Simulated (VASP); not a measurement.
# Ti2C in VASP: notebook

Runs on Ti2C. Level: PBEsol. Tasks: single point.

All numbers are computed with VASP 6.6.1; they aren't measurements. Logs are shortened: lines on timing, memory, paths and dates and some standing lists are left out, and cuts for length are marked.

## Step 1: The cell of the first run

It takes space group R-3m (No. 166, trigonal). The conventional cell has a = 3.081 Å, b = 3.081 Å, c = 14.441 Å, α = 90.00°, β = 90.00°, γ = 120.00°. Within 2.9 Å of Ti (site symmetry 3m) lie 3 C at 2.11 Å and 3 Ti at 2.89 Å. C (site symmetry -3m) has 6 Ti at 2.11 Å within 2.8 Å.

## Step 2: Single point, PBEsol

Contents of INCAR:

```
SYSTEM = Ti2C
  PREC = Accurate
  ENCUT = 520
  EDIFF = 1E-7
  ISMEAR = 0
  SIGMA = 0.4
  LREAL = .FALSE.
  LASPH = .TRUE.
  NELM = 60
  ALGO = Normal
  ISIF = 2
  LWAVE = .FALSE.
  LCHARG = .FALSE.
  GGA = PS
  NBANDS = 21
```

Contents of KPOINTS:

```
regular mesh
0
G
  9 9 9
  0 0 0
```

Contents of POSCAR:

```
Ti2C
1.0
    1.5406981810      0.8895225095      4.8137698526
   -1.5406981810      0.8895225095      4.8137698526
    0.0000000000     -1.7790450190      4.8137698526
Ti C
2 1
Direct
    0.2454978300      0.2454978300      0.2454978300
    0.7545021700      0.7545021700      0.7545021700
    0.5000000000      0.5000000000      0.5000000000
```

Potentials or basis: VASP PAW PBE potentials, release 64 (Ti_sv, C).

Started as:

```sh
$ cat potpaw_PBE.64/Ti_sv/POTCAR potpaw_PBE.64/C/POTCAR > POTCAR
$ mpirun -np 1 vasp_std > vasp.out
```

OUTCAR:

```text
SYSTEM = Ti2C
   PREC = Accurate
   ENCUT = 520
   EDIFF = 1E-7
   ISMEAR = 0
   LREAL = .FALSE.
   LASPH = .TRUE.
   NELM = 60
   ISIF = 2
   GGA = PS

 ion  position               nearest neighbor table
   1  0.245  0.245  0.245-   3 2.11   3 2.11   3 2.11   2 2.89   2 2.89   2 2.89
   2  0.755  0.755  0.755-   3 2.11   3 2.11   3 2.11   1 2.89   1 2.89   1 2.89
   3  0.500  0.500  0.500-   1 2.11   2 2.11   1 2.11   1 2.11   2 2.11   2 2.11

  LATTYP: Found a trigonal (rhomboedric) cell.
 ALAT       =     5.1319958470
 COS(alpha) =     0.8197428324

  Lattice vectors:

 A1 = (   1.5406981810,   0.8895225095,   4.8137698526)
 A2 = (  -1.5406981810,   0.8895225095,   4.8137698526)
 A3 = (   0.0000000000,  -1.7790450190,   4.8137698526)

Analysis of symmetry for initial positions (statically):
=====================================================================
 Subroutine PRICEL returns:
 Original cell was already a primitive cell.

 Routine SETGRP: Setting up the symmetry group for a
 trigonal (rhombohedral) supercell.

 Subroutine GETGRP returns: Found 12 space group operations
 (whereof 12 operations were pure point group operations)
 out of a pool of 12 trial point group operations.

The static configuration has the point symmetry D_3d.

Analysis of symmetry for dynamics (positions and initial velocities):
=====================================================================
 Subroutine PRICEL returns:
 Original cell was already a primitive cell.

 Routine SETGRP: Setting up the symmetry group for a
 trigonal (rhombohedral) supercell.

 Subroutine GETGRP returns: Found 12 space group operations
 (whereof 12 operations were pure point group operations)
 out of a pool of 12 trial point group operations.

The dynamic configuration has the point symmetry D_3d.

 Subroutine INISYM returns: Found 12 space group operations
 (whereof 12 operations are pure point group operations),
 and found     1 'primitive' translations

----------------------------------------------------------------------------------------

                                     Primitive cell

  volume of cell :      39.5832

  direct lattice vectors                    reciprocal lattice vectors
     1.540698181  0.889522510  4.813769853     0.324528195  0.187366441  0.069245798
    -1.540698181  0.889522510  4.813769853    -0.324528195  0.187366441  0.069245798
     0.000000000 -1.779045019  4.813769853     0.000000000 -0.374732882  0.069245798

  length of vectors
     5.131995847  5.131995847  5.131995847     0.381077044  0.381077044  0.381077044

  position of ions in fractional coordinates (direct lattice)
     0.245497830  0.245497830  0.245497830
     0.754502170  0.754502170  0.754502170
     0.500000000  0.500000000  0.500000000

  ion indices of the primitive-cell ions
   primitive index   ion index
                 1           1
                 2           2
                 3           3

----------------------------------------------------------------------------------------

 KPOINTS: regular mesh

Automatic generation of k-mesh.
 Grid dimensions read from file:
 generate k-points for:    9    9    9

 Generating k-lattice:

  Cartesian coordinates                     Fractional coordinates (reciprocal lattice)
     0.036058688  0.020818493  0.007693978     0.111111111  0.000000000  0.000000000
    -0.036058688  0.020818493  0.007693978     0.000000000  0.111111111  0.000000000
     0.000000000 -0.041636987  0.007693978     0.000000000  0.000000000  0.111111111

  Length of vectors
     0.042341894  0.042341894  0.042341894

  Shift w.r.t. Gamma in fractional coordinates (k-lattice)
     0.000000000  0.000000000  0.000000000

 Subroutine IBZKPT returns following result:
 ===========================================

 Found     85 irreducible k-points:

 Following reciprocal coordinates:
            Coordinates               Weight
  0.000000  0.000000  0.000000      1.000000
  0.111111  0.000000 -0.000000      6.000000
  0.222222  0.000000 -0.000000      6.000000
  0.333333  0.000000  0.000000      6.000000
  0.444444  0.000000 -0.000000      6.000000
  0.111111  0.111111 -0.000000      6.000000
[... 16 lines left out ...]
 -0.333333  0.333333  0.000000      6.000000
  0.444444  0.444444 -0.000000      6.000000
 [... further k-points ...]
   k-points           NKPTS =     85   k-points in BZ     NKDIM =     85   number of bands    NBANDS=     21
   number of dos      NEDOS =    301   number of ions     NIONS =      3
   total plane-waves  NPLWV =  64000
   dimension x,y,z NGX =    40 NGY =   40 NGZ =   40
   dimension x,y,z NGXF=    80 NGYF=   80 NGZF=   80
   ions per type =               2   1
   NGX,Y,Z   is equivalent  to a cutoff of  12.96, 12.96, 12.96 a.u.
   NGXF,Y,Z  is equivalent  to a cutoff of  25.92, 25.92, 25.92 a.u.
 SYSTEM =  Ti2C
   PREC   = accura    normal or accurate (medium, high low for compatibility)
[... 83 lines left out ...]
      6     -24.3829      2.00000
[... 13 lines left out ...]
     20      11.3355      0.00000
     21      12.5278      0.00000

 k-point     3 :       0.2222    0.0000   -0.0000
  band No.  band energies     occupation
      1     -48.2286      2.00000
      2     -48.1492      2.00000
      3     -24.8517      2.00000
      4     -24.5616      2.00000
      5     -24.4823      2.00000
      6     -24.4526      2.00000
[... 13 lines left out ...]
     20      11.5535      0.00000
     21      13.0742      0.00000

 k-point     4 :       0.3333    0.0000    0.0000
  band No.  band energies     occupation
      1     -48.2005      2.00000
      2     -48.1474      2.00000
      3     -24.7834      2.00000
      4     -24.6720      2.00000
      5     -24.5818      2.00000
      6     -24.4795      2.00000
[... 13 lines left out ...]
     20      11.5748      0.00000
     21      13.1850      0.00000

 k-point     5 :       0.4444    0.0000   -0.0000
  band No.  band energies     occupation
      1     -48.1759      2.00000
      2     -48.1524      2.00000
      3     -24.7726      2.00000
      4     -24.7246      2.00000
      5     -24.5982      2.00000
      6     -24.5138      2.00000
[... 13 lines left out ...]
     20      11.6447      0.00000
     21      12.1866      0.00000

 k-point     6 :       0.1111    0.1111   -0.0000
  band No.  band energies     occupation
      1     -48.2496      2.00000
      2     -48.1544      2.00000
      3     -24.9049      2.00000
      4     -24.4564      2.00000
      5     -24.4342      2.00000
      6     -24.3964      2.00000
[... 13 lines left out ...]
     20      11.3416      0.00000
     21      12.5329      0.00000

 k-point     7 :       0.2222    0.1111   -0.0000
  band No.  band energies     occupation
      1     -48.2342      2.00000
      2     -48.1516      2.00000
      3     -24.8652      2.00000
      4     -24.5213      2.00000
      5     -24.4859      2.00000
      6     -24.4318      2.00000
[... 13 lines left out ...]
     20      11.6503      0.00000
     21      12.8173      0.00000
[... 291 lines left out ...]
      1     -48.2004      2.00000
      2     -48.1475      2.00000
      3     -24.8271      2.00000
      4     -24.7342      2.00000
      5     -24.5205      2.00000
      6     -24.5102      2.00000
[... 13 lines left out ...]
     20      11.6086      0.00000
     21      12.6816      0.00000

 k-point    21 :       0.4444    0.3333   -0.0000
  band No.  band energies     occupation
      1     -48.1860      2.00000
      2     -48.1468      2.00000
      3     -24.8227      2.00000
      4     -24.7819      2.00000
      5     -24.5597      2.00000
      6     -24.5026      2.00000
[... 13 lines left out ...]
     20      12.0345      0.00000
     21      12.6885      0.00000

 k-point    22 :      -0.4444    0.3333    0.0000
  band No.  band energies     occupation
      1     -48.1702      2.00000
      2     -48.1494      2.00000
      3     -24.8039      2.00000
      4     -24.7681      2.00000
      5     -24.6259      2.00000
      6     -24.4969      2.00000
[... 13 lines left out ...]
     20      12.2977      0.00000
     21      12.6820      0.00000

 k-point    23 :      -0.3333    0.3333    0.0000
  band No.  band energies     occupation
      1     -48.1572      2.00000
      2     -48.1572      2.00000
      3     -24.7593      2.00000
      4     -24.7121      2.00000
      5     -24.6941      2.00000
      6     -24.5537      2.00000
[... 13 lines left out ...]
     20      12.6435      0.00000
     21      12.6911      0.00000

 k-point    24 :       0.4444    0.4444   -0.0000
  band No.  band energies     occupation
      1     -48.1823      2.00000
      2     -48.1459      2.00000
      3     -24.8516      2.00000
      4     -24.8267      2.00000
      5     -24.5356      2.00000
      6     -24.5098      2.00000
[... 13 lines left out ...]
     20      11.7076      0.00000
     21      12.1498      0.00000

 [... further k-points ...]

------------------------ aborting loop because EDIFF is reached ----------------------------------------

  FORCE on cell =-STRESS in cart. coord.  units (eV):
  Direction    XX          YY          ZZ          XY          YZ          ZX
  --------------------------------------------------------------------------------------
  -------------------------------------------------------------------------------------
  Total       -1.0851018     -1.0851018     -0.8361586      0.0000000      0.0000000      0.0000000
  in kB      -43.9207752    -43.9207752    -33.8445051      0.0000000      0.0000000      0.0000000
  external PRESSURE =     -40.5620185 kB  Pullay stress =       0.0000000 kB

 VOLUME and BASIS-vectors are now :
 -----------------------------------------------------------------------------
  energy-cutoff  :      520.00
  volume of cell :       39.58
      direct lattice vectors                 reciprocal lattice vectors
     1.540698181  0.889522510  4.813769853     0.324528195  0.187366441  0.069245798
    -1.540698181  0.889522510  4.813769853    -0.324528195  0.187366441  0.069245798
     0.000000000 -1.779045019  4.813769853     0.000000000 -0.374732882  0.069245798

 POSITION                                       TOTAL-FORCE (eV/Angst)
 -----------------------------------------------------------------------------------
      0.00000      0.00000      3.54531         0.000000      0.000000     -0.137254
      0.00000      0.00000     10.89600         0.000000     -0.000000      0.137254
      0.00000      0.00000      7.22065         0.000000     -0.000000     -0.000000
 -----------------------------------------------------------------------------------
    total drift:                                0.000000      0.000000     -0.000000

  FREE ENERGIE OF THE ION-ELECTRON SYSTEM (eV)
  ---------------------------------------------------
  free  energy   TOTEN  =       -28.4859016441 eV

  energy  without entropy=      -28.3332766225  energy(sigma->0) =      -28.40958913
```

Wall time 87 s (1 thread of Intel Xeon 6975P-C (Granite Rapids), shared host); peak memory 0.26 GiB.

What came out:

| Quantity | Value |
| --- | --- |
| Free energy | -28.4859 eV |
| Pressure | -4.1 GPa |
| Largest force | 0.137 eV/Å |
| Band gap on the k mesh | zero (bands 14 and 15 overlap by 0.80 eV) |

Forces on the atoms (eV/Å):
```
Ti   0.000  0.000 -0.137
Ti   0.000  0.000  0.137
C    0.000  0.000  0.000
```

Caveat: the cell stands under tension; so wide a smearing shifts energies and pressures; the PAW data sets were made with another functional, which shifts forces and pressure a little.

## Step 3: Single point, PBEsol

Contents of INCAR:

```
ALGO = Normal ; EDIFF = 1E-7
ENCUT = 520 ; GGA = PS
ISIF = 2 ; ISMEAR = 0
LASPH = T ; LCHARG = F
LREAL = F ; LWAVE = F
NBANDS = 21 ; NELM = 100
PREC = Accurate ; SIGMA = 0.1
```

Contents of KPOINTS:

```
k-points
0
Gamma
  6 6 6
```

Contents of POSCAR:

```
Ti2C
1.0
    1.4761162702      0.8900916085      4.8379157671
   -1.5716777868      0.9006490665      4.8665503638
   -0.0386377315     -1.7868934050      4.8515221397
Ti C
2 1
Direct
    0.2496913355      0.2362156932      0.2622527162
    0.7543698795      0.7512932255      0.7547876511
    0.5125052711      0.5061852794      0.4972614912
```

Potentials or basis: VASP PAW PBE potentials, release 64 (Ti_sv, C).

Started as:

```sh
$ cat potpaw_PBE.64/Ti_sv/POTCAR potpaw_PBE.64/C/POTCAR > POTCAR
$ mpirun -np 1 vasp_std > vasp.out
```

Run time: 1.9 min. Hardware: 1 thread of Intel Xeon 6975P-C (Granite Rapids), shared host; peak memory 0.28 GiB.

Results (log left out):

```
Free energy            : -28.3197 eV
Pressure               : -7.1 GPa
Largest force          : 1.146 eV/Å
Band gap on the k mesh : zero (bands 14 and 15 overlap by 0.93 eV)
```

Forces on the atoms (eV/Å):
```
Ti   0.103  0.524 -0.530
Ti  -0.107  0.081  1.138
C    0.004 -0.604 -0.608
```

Stress tensor (GPa, compression positive):
```
-3.61  0.55  1.48
 0.55 -8.55  1.28
 1.48  1.28 -8.99
```

Levels at points of the mesh, in eV from the Fermi level:
| k point | band 11 | band 12 | band 13 | band 14 | band 15 | band 16 | band 17 | band 18 |
| --- | --- | --- | --- | --- | --- | --- | --- | --- |
| (0.00, 0.00, 0.00) | -2.39 | -2.29 | -2.15 | 0.45 | 0.57 | 0.84 | 1.79 | 1.92 |
| (0.50, 0.00, 0.00) | -3.05 | -2.33 | -1.32 | -1.06 | 0.21 | 1.64 | 2.32 | 2.93 |
| (0.00, 0.50, 0.00) | -3.09 | -2.31 | -1.31 | -1.00 | 0.07 | 1.67 | 2.43 | 2.90 |
| (0.50, 0.50, 0.00) | -2.99 | -2.42 | -1.65 | -1.03 | 0.81 | 2.45 | 2.82 | 3.02 |
| (0.00, 0.00, 0.50) | -3.13 | -2.23 | -1.31 | -1.09 | 0.14 | 1.71 | 2.47 | 2.87 |
| (0.50, 0.00, 0.50) | -2.94 | -2.49 | -1.65 | -0.92 | 0.72 | 2.49 | 2.81 | 3.04 |
| (0.00, 0.50, 0.50) | -2.89 | -2.53 | -1.68 | -0.95 | 0.99 | 2.51 | 2.80 | 3.00 |
| (0.50, 0.50, 0.50) | -2.21 | -2.12 | -0.82 | -0.18 | 0.76 | 0.91 | 1.71 | 1.83 |

Caveat: the k points lie up to 0.40 Å⁻¹ apart, too coarse for converged energies and pressures of a metal; the PAW data sets were made with another functional, which shifts forces and pressure a little.

## Step 4: Single point, PBEsol

Contents of INCAR:

```
PREC     = Accurate       # precision mode
ENCUT    = 520            # plane-wave cutoff, eV
EDIFF    = 1E-6           # SCF threshold, eV
ISMEAR   = 0              # smearing method
SIGMA    = 0.1            # smearing width, eV
LREAL    = F              # projectors in reciprocal space
LASPH    = T              # aspherical terms in the spheres
NELM     = 100            # most SCF steps
ALGO     = Normal         # electronic algorithm
ISIF     = 2              # what is computed and relaxed
LWAVE    = F              # write WAVECAR
LCHARG   = F              # write CHGCAR
GGA      = PS             # functional
NBANDS   = 21             # bands
```

Contents of KPOINTS:

```
Automatic mesh
0
Gamma
  12 12 12
```

Contents of POSCAR:

```
Ti2C
1.0
    1.5406981810      0.8895225095      4.8137698526
   -1.5406981810      0.8895225095      4.8137698526
    0.0000000000     -1.7790450190      4.8137698526
Ti C
2 1
Direct
    0.2454978300      0.2454978300      0.2454978300
    0.7545021700      0.7545021700      0.7545021700
    0.5000000000      0.5000000000      0.5000000000
```

Started as:

```sh
$ cat potpaw_PBE.64/Ti_sv/POTCAR potpaw_PBE.64/C/POTCAR > POTCAR
$ mpirun -np 1 vasp_std > vasp.out
```

It took 2.5 min on 1 thread of Intel Xeon 6975P-C (Granite Rapids), shared host; peak memory 0.33 GiB.

Results (log left out):

- Free energy: -28.4161 eV
- Pressure: -4.5 GPa
- Largest force: 0.178 eV/Å
- Band gap on the k mesh: zero (bands 14 and 15 overlap by 0.97 eV)

Forces on the atoms (eV/Å):
```
Ti   0.000  0.000 -0.178
Ti   0.000  0.000  0.178
C    0.000  0.000  0.000
```

Stress tensor (GPa, compression positive):
```
-4.71  0.00  0.00
 0.00 -4.71  0.00
 0.00  0.00 -4.17
```

Levels at points of the mesh, in eV from the Fermi level:
```
           k point  band 10  band 11  band 12  band 13  band 14  band 15  band 16  band 17  band 18  band 19
(0.00, 0.00, 0.00)    -4.86    -2.55    -2.55    -2.02     0.47     0.47     0.99     1.93     1.93     2.99
(0.50, 0.00, 0.00)    -4.70    -3.00    -2.44    -1.28    -0.96     0.12     1.83     2.68     2.84     3.10
(0.50, 0.50, 0.00)    -5.05    -2.86    -2.61    -1.67    -0.88     0.87     2.47     2.85     3.04     3.37
(0.50, 0.50, 0.50)    -5.66    -2.40    -2.40    -0.88     0.13     0.85     0.85     1.75     1.75     2.08
```

Caveat: the cell stands under tension; the PAW data sets were made with another functional, which shifts forces and pressure a little.

## Step 5: Single point, PBEsol

Contents of INCAR:

```
PREC = Accurate
ENCUT = 520
EDIFF = 1E-6
ISMEAR = 0
SIGMA = 0.1
LREAL = F
LASPH = T
NELM = 60
ALGO = Normal
ISIF = 2
LWAVE = F
LCHARG = F
GGA = PS
NBANDS = 21
```

Contents of KPOINTS:

```
regular mesh
0
Gamma
  8 8 8
```

Contents of POSCAR:

```
Ti2C
1.0
    1.4761162702      0.8900916085      4.8379157671
   -1.5716777868      0.9006490665      4.8665503638
   -0.0386377315     -1.7868934050      4.8515221397
Ti C
2 1
Direct
    0.2496913355      0.2362156932      0.2622527162
    0.7543698795      0.7512932255      0.7547876511
    0.5125052711      0.5061852794      0.4972614912
```

Started as:

```sh
$ cat potpaw_PBE.64/Ti_sv/POTCAR potpaw_PBE.64/C/POTCAR > POTCAR
$ mpirun -np 1 vasp_std > vasp.out
```

Run time: 4.8 min. Hardware: 1 thread of Intel Xeon 6975P-C (Granite Rapids), shared host; peak memory 0.37 GiB.

It converged, with:

```yaml
Free_energy: -28.3356 eV
Pressure: -7.2 GPa
Largest_force: 1.155 eV/Å
Band_gap_on_the_k_mesh: zero (bands 14 and 15 overlap by 0.79 eV)
```

Forces on the atoms (eV/Å):
```
Ti   0.099  0.540 -0.523
Ti  -0.101  0.065  1.149
C    0.002 -0.605 -0.626
```

Stress tensor (GPa, compression positive):
```
-3.30  0.63  1.72
 0.63 -8.62  1.20
 1.72  1.20 -9.78
```

Levels at points of the mesh, in eV from the Fermi level:
```csv
k point,band 12,band 13,band 14,band 15,band 16,band 17
"(0.00, 0.00, 0.00)",-2.25,-2.11,0.49,0.60,0.87,1.83
"(0.50, 0.00, 0.00)",-2.29,-1.29,-1.02,0.25,1.67,2.36
"(0.00, 0.50, 0.00)",-2.27,-1.27,-0.96,0.11,1.71,2.46
"(0.50, 0.50, 0.00)",-2.39,-1.61,-0.99,0.84,2.49,2.86
"(0.00, 0.00, 0.50)",-2.20,-1.27,-1.05,0.17,1.74,2.50
"(0.50, 0.00, 0.50)",-2.46,-1.61,-0.88,0.76,2.53,2.84
"(0.00, 0.50, 0.50)",-2.49,-1.64,-0.91,1.02,2.55,2.84
"(0.50, 0.50, 0.50)",-2.08,-0.78,-0.15,0.80,0.95,1.75
```

Caveat: the stress differs along the axes, from -10 to -3 GPa; the PAW data sets were made with another functional, which shifts forces and pressure a little.

## Step 6: Overview

```tsv
cell	k mesh	smearing	gap on the mesh (eV)	pressure (GPa)	largest force (eV/Å)
a = 5.132 Å, angles 34.9°, 3 atoms, atomic positions A	9 × 9 × 9	gaussian 0.4 eV	none	-4.1	0.14
a = 5.136, b = 5.193, c = 5.170 Å, angles 34.7, 34.7, 34.3°, 3 atoms, atomic positions B	6 × 6 × 6	gaussian 0.1 eV	none	-7.1	1.15
a = 5.132 Å, angles 34.9°, 3 atoms, atomic positions A	12 × 12 × 12	gaussian 0.1 eV	none	-4.5	0.18
a = 5.136, b = 5.193, c = 5.170 Å, angles 34.7, 34.7, 34.3°, 3 atoms, atomic positions B	8 × 8 × 8	gaussian 0.1 eV	none	-7.2	1.16
```

Alike in all rows: task single point; level PBEsol; potentials or basis VASP PAW PBE potentials, release 64 (Ti_sv, C); no spin polarisation; cutoff (eV) 520.

Caveats: some runs use coarse meshes; the PAW data sets were made with another functional, which shifts forces and pressure a little; the cell stands under tension (at least some runs); so wide a smearing shifts energies and pressures (at least some runs); the stress differs along the axes, from -10 to -3 GPa (at least some runs).

Total energies depend on the potentials used, so only differences within one code and one set of settings carry meaning.
